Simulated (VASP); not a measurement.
The system is Ho4S.

```
Ho S
1.0
     5.37290    0.00000    0.00000
     0.00000    5.37290    0.00000
     0.00000    0.00000    4.36564
Ho S
4 1
Direct
  0.72959 0.72959 0.50000
  0.27041 0.27041 0.50000
  0.72959 0.27041 0.50000
  0.27041 0.72959 0.50000
  0.00000 0.00000 0.00000
```

The cell was generated, and may not be a known phase.

- Program: VASP 6.6.1
- Task: relaxation of cell and atoms
- Functional: PBE
- Potentials or basis: VASP PAW PBE potentials, release 64 (Ho_3, S), 4f in core
- Cutoff: 500 eV
- k mesh: 3 × 3 × 4
- Occupations: gaussian, width 0.2 eV
- Spin: no spin polarisation

At the start: pressure 17.6 GPa; volume 25.21 Å³/atom.

Where does the relaxation end?

Over 12 steps the energy falls by 1344.9 meV/atom and the volume is 28.58 Å³/atom (+13.4 %); space group P4/mmm (No. 123, to 0.1 Å) before and after.

Step by step:
```tsv
step	energy change (eV)	largest force (eV/Å)	pressure (GPa)	volume (Å³)
1	0.0000	4.3481	17.58	126.03
2	-5.6204	0.1660	-5.37	178.01
3	-5.6653	0.0516	-3.98	169.04
4	-6.4279	0.2976	-1.72	152.30
5	-6.6084	0.5214	0.26	144.17
6	-6.2838	1.0846	7.14	128.01
7	-6.6288	0.6020	1.07	141.46
8	-6.6303	0.6270	1.35	140.62
9	-6.7198	0.1653	0.06	142.89
10	-6.7205	0.1224	-0.06	143.11
11	-6.7205	0.1315	-0.03	143.06
12	-6.7243	0.0687	-0.05	142.89
```

Final structure:
```xyz
5
Lattice="6.5566 0.0000 0.0000 0.0000 6.5566 0.0000 0.0000 0.0000 3.3238" Properties=species:S:1:pos:R:3 pbc="T T T"
Ho    4.9258    4.9258    1.6619
Ho    1.6308    1.6308    1.6619
Ho    4.9258    1.6308    1.6619
Ho    1.6308    4.9258    1.6619
S     0.0000    0.0000    0.0000
```

Caveat: the k points lie up to 0.47 Å⁻¹ apart in the final cell, too coarse for converged energies and pressures of a metal; the highest band is partly filled, so the run has too few bands; a cell axis changed by over 15 % at a fixed basis, so the end point is rough; the run has no spin polarisation; the relaxation stopped at a loose force limit of 0.08 eV/Å, so its end isn't a converged minimum.

Time and hardware: the PBE cell relaxation behind this (5 atoms in its input) took 4.3 min of wall time on one MPI rank of Intel Xeon 6975P-C (Granite Rapids). Command: `mpirun -np 1 vasp_std > vasp.out`. The host was shared with other jobs, which can slow a run.
